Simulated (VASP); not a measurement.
Crystal: Sc3Fe.

```xyz
4
Lattice="4.3342 0.0000 0.0000 0.0000 4.3342 0.0000 0.0000 0.0000 4.3342" Properties=species:S:1:pos:R:3 pbc="T T T"
Sc    0.0000    2.1671    2.1671
Sc    2.1671    0.0000    2.1671
Sc    2.1671    2.1671    0.0000
Fe    0.0000    0.0000    0.0000
```

- Program: VASP 6.6.1
- Task: relaxation of cell and atoms
- Functional: PBE
- Potentials or basis: VASP PAW PBE potentials, release 64 (Sc_sv, Fe)
- Cutoff: 600 eV
- k mesh: 10 × 10 × 10
- Occupations: gaussian, width 0.1 eV
- Spin: no spin polarisation

At the start: pressure -3.2 GPa; volume 20.35 Å³/atom.

**Question.** Where does the relaxation end?

**Answer.** Over 3 steps the energy falls by 9.7 meV/atom and the volume is 19.41 Å³/atom (-4.7 %); space group Pm-3m (No. 221, to 0.1 Å) before and after.

The path:
```
step  energy change (eV)  largest force (eV/Å)  pressure (GPa)  volume (Å³)
   1              0.0000                0.0000           -3.17        81.42
   2             -0.0366                0.0000            0.84        76.77
   3             -0.0389                0.0000            0.01        77.63
```

Final structure:
```yaml
crystal:
  lattice:
    - [4.26589, 0.00000, 0.00000]
    - [0.00000, 4.26589, 0.00000]
    - [0.00000, 0.00000, 4.26589]
  atoms:
    - { symbol: Sc, position: [0.00000, 0.50000, 0.50000] }
    - { symbol: Sc, position: [0.50000, 0.00000, 0.50000] }
    - { symbol: Sc, position: [0.50000, 0.50000, 0.00000] }
    - { symbol: Fe, position: [0.00000, 0.00000, 0.00000] }
```

Caveat: the run has no spin polarisation.

Time and hardware: the PBE cell relaxation behind this (4 atoms in its input) took 5.1 min of wall time on one MPI rank of Intel Xeon 6975P-C (Granite Rapids). Command: `mpirun -np 1 vasp_std > vasp.out`. The host was shared with other jobs.
